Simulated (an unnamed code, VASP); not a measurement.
# Ge: VASP beside the unnamed code

```
CELL_PARAMETERS angstrom
-1.99913 1.99913 7.58111
1.99913 -1.99913 7.58111
1.99913 1.99913 -7.58111
ATOMIC_POSITIONS crystal
Ge 0.08145 0.08145 0.00000
Ge 0.83145 0.33145 0.50000
Ge 0.91855 0.91855 0.00000
Ge 0.66855 0.16855 0.50000
```

Alike in both runs: functional PBE; k mesh 16 × 16 × 16; occupations gaussian, width 0.1 eV; no spin polarisation.

The unnamed code relaxed the structure, and its values are those at the end. VASP's run is a single point on that final structure, the one shown.

```csv
,VASP,unnamed code
version,VASP 6.6.1,unnamed code
potentials or method,"VASP PAW PBE potentials, release 64 (Ge_d)","scalar-relativistic, plane waves, PAW"
plane-wave cutoff (eV),520,420
valence electrons in the cell,56,56
```

```csv
,VASP,unnamed code,unnamed code less VASP
gap on the k mesh at the Fermi level (eV),none,none,-
pressure (GPa),-0.1,0.0,+0.12
```

A gap of «none» marks a metal or a gap that the smearing closes.

Run times:

- unnamed code: 15 min of wall time on 1 thread of an Intel Xeon at 2.5 GHz (Skylake/Cascade Lake), started by `dft run input.yaml --threads 1 --pin off --max-ram 2560MiB --backend cpu --events-out ev --progress --plain --runs-dir out`.

Each time is that of a single run on a shared host, so it is rough. The unnamed code's time covers its whole relaxation, of 6 steps. The unnamed code was a development build.
